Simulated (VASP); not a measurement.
Here is a VASP 6.6.1 calculation.

The input INCAR:

```
  PREC = Accurate
  ENCUT = 520
  EDIFF = 1E-6
  ISMEAR = 0
  SIGMA = 0.03
  LREAL = False
  LASPH = True
  NELM = 100
  ALGO = Normal
  ISIF = 2
  LWAVE = False
  LCHARG = True
  GGA = PE
  IVDW = 12
  LELF = True
  LVHAR = True
  NBANDS = 17
```

Contents of KPOINTS:

```
Automatic mesh
0
Gamma
  10 10 10
```

POSCAR

```
PbSe
1.0
    0.0000000000      3.1514322392      3.0670873374
    3.1514322392      0.0000000000      3.0670873374
    3.1514322392      3.1514322392      0.0000000000
Pb Se
1 1
Direct
    0.0000000000      0.0000000000      0.0000000000
    0.5000000000      0.5000000000      0.5000000000
```

Potentials or basis: VASP PAW PBE potentials, release 64 (Pb_d, Se).

Run with:

```bash
$ cat potpaw_PBE.64/Pb_d/POTCAR potpaw_PBE.64/Se/POTCAR > POTCAR
$ mpirun -np 1 vasp_std > vasp.out
```

**Question.** Predict the pressure.

**Answer.** -2.3 GPa.

**Question.** What does it give for the band gap on the k mesh?

**Answer.** 0.46 eV.

**Question.** Estimate the dispersion energy per atom.

**Answer.** -0.346 eV.

Stress tensor (GPa, compression positive):
```
-3.23  0.00  0.00
 0.00 -3.23  0.00
 0.00  0.00 -0.46
```

Caveat: spin-orbit coupling is left out, which moves the levels of the heavy elements. A k mesh can miss the band edges.

Time and hardware: the PBE+D3(BJ) single point behind this (2 atoms in its input) took 41 s of wall time on one MPI rank of Intel Xeon 6975P-C (Granite Rapids). The host was shared with other jobs.
